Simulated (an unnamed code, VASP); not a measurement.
## Two plane-wave programs on WSe2

```
W Se
1.0
     3.29000    0.00000    0.00000
    -1.64500    2.84922    0.00000
     0.00000    0.00000   12.97000
W Se
2 4
Cartesian
  0.0000 1.8995 3.2425
  1.6450 0.9497 9.7275
  0.0000 1.8995 8.0544
  1.6450 0.9497 1.5694
  0.0000 1.8995 11.4006
  1.6450 0.9497 4.9156
```

Alike in both runs: task relaxation of cell and atoms; functional r2SCAN; k mesh 10 × 10 × 2; occupations fermi-dirac, width 0.1 eV; no spin polarisation.

```csv
,VASP,unnamed code
version,VASP 6.6.1,unnamed code
potentials or method,"VASP PAW PBE potentials, release 64 (W_sv, Se)","PAW with the unnamed code's default frozen-core files, scalar-relativistic"
plane-wave cutoff (eV),600,500
valence electrons in the cell,52,92
```

```csv
,VASP,unnamed code,unnamed code less VASP
relaxed volume (Å³/atom),21.77,21.76,-0.016
relaxed length of the cell vector where the two differ most in proportion (Å),3.318,3.315,-0.0023
```

VASP's potentials were made for PBE, not for r2SCAN. VASP's potentials hold 52 valence electrons a cell and the unnamed code's 92, so a difference there can come from the potentials and not from the codes.

Spin-orbit coupling is off throughout.

How long it took:

|  | VASP | unnamed code |
| --- | --- | --- |
| wall time | not given | 35 s |
| run on | 1 core | 2 threads |
| processor | Intel Xeon 6975P-C (Granite Rapids) | Intel Xeon 6975P-C (Granite Rapids) |
| launch command | `mpirun -np 1 vasp_std > vasp.out` | `dft run input.yaml --threads 2 --pin off --max-ram 6144MiB --backend cpu --events-out ev --progress --plain --runs-dir out` |

Each run was timed once on a shared host, so it is rough. The unnamed code's time covers its whole relaxation, of 7 steps. The unnamed code was a development build.
